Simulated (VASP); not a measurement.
A run of VASP 6.6.1 is set up as follows.

INCAR

```
SYSTEM = AlCl2F
PREC     = Accurate       ! precision mode
ENCUT    = 600            ! plane-wave cutoff, eV
EDIFF    = 1E-7           ! SCF threshold, eV
ISMEAR   = 0              ! smearing method
SIGMA    = 0.1            ! smearing width, eV
LREAL    = .FALSE.        ! projectors in reciprocal space
LASPH    = .TRUE.         ! aspherical terms in the spheres
NELM     = 120            ! most SCF steps
ALGO     = Normal         ! electronic algorithm
ISIF     = 3              ! what is computed and relaxed
LWAVE    = .FALSE.        ! write WAVECAR
LCHARG   = .FALSE.        ! write CHGCAR
GGA      = PE             ! functional
IBRION   = 2              ! ionic algorithm
NSW      = 100            ! ionic steps
EDIFFG   = -0.01          ! ionic threshold
GGA_COMPAT= .FALSE.      
NELMIN   = 4
```

The input KPOINTS:

```
Automatic mesh
0
G
  14 14 8
  0 0 0
```

Contents of POSCAR:

```
AlCl2F
1.0
    3.1519490736      0.0000000000      0.0000000000
    0.0000000000      3.1519490736      0.0000000000
    0.0000000000      0.0000000000      6.0662516749
Al Cl F
1 2 1
Direct
    0.0000000000      0.0000000000      0.5000000000
    0.5000000000      0.5000000000      0.2649959486
    0.5000000000      0.5000000000      0.7350040514
    0.0000000000      0.0000000000      0.0000000000
```

Potentials or basis: VASP PAW PBE potentials, release 64 (Al, Cl, F).

Command:

```sh
$ cat potpaw_PBE.64/Al/POTCAR potpaw_PBE.64/Cl/POTCAR potpaw_PBE.64/F/POTCAR > POTCAR
$ mpirun -np 1 vasp_std > vasp.out
```

**Question.** Predict the relaxed cell.

**Answer.** a = 3.149 Å, b = 3.149 Å, c = 6.052 Å, α = 90.00°, β = 90.00°, γ = 90.00°.

**Question.** What does it give for the relaxed volume?

**Answer.** 15.00 Å³/atom.

**Question.** Predict the band gap on the k mesh.

**Answer.** Zero (bands 12 and 13 overlap by 1.03 eV).

**Question.** Estimate the space group after relaxing (to 0.1 Å).

**Answer.** P4/mmm (No. 123).

The path:
| step | energy change (eV) | largest force (eV/Å) | pressure (GPa) | volume (Å³) |
| --- | --- | --- | --- | --- |
| 1 | 0.0000 | 0.0421 | -0.35 | 60.27 |
| 2 | -0.0003 | 0.0319 | 0.06 | 59.98 |
| 3 | -0.0004 | 0.0149 | -0.03 | 60.04 |
| 4 | -0.0004 | 0.0074 | -0.02 | 60.01 |

Cost: the PBE cell relaxation behind this (4 atoms in its input) took 7.8 min on one MPI rank of virtual AMD Turin. The host was shared with other jobs.
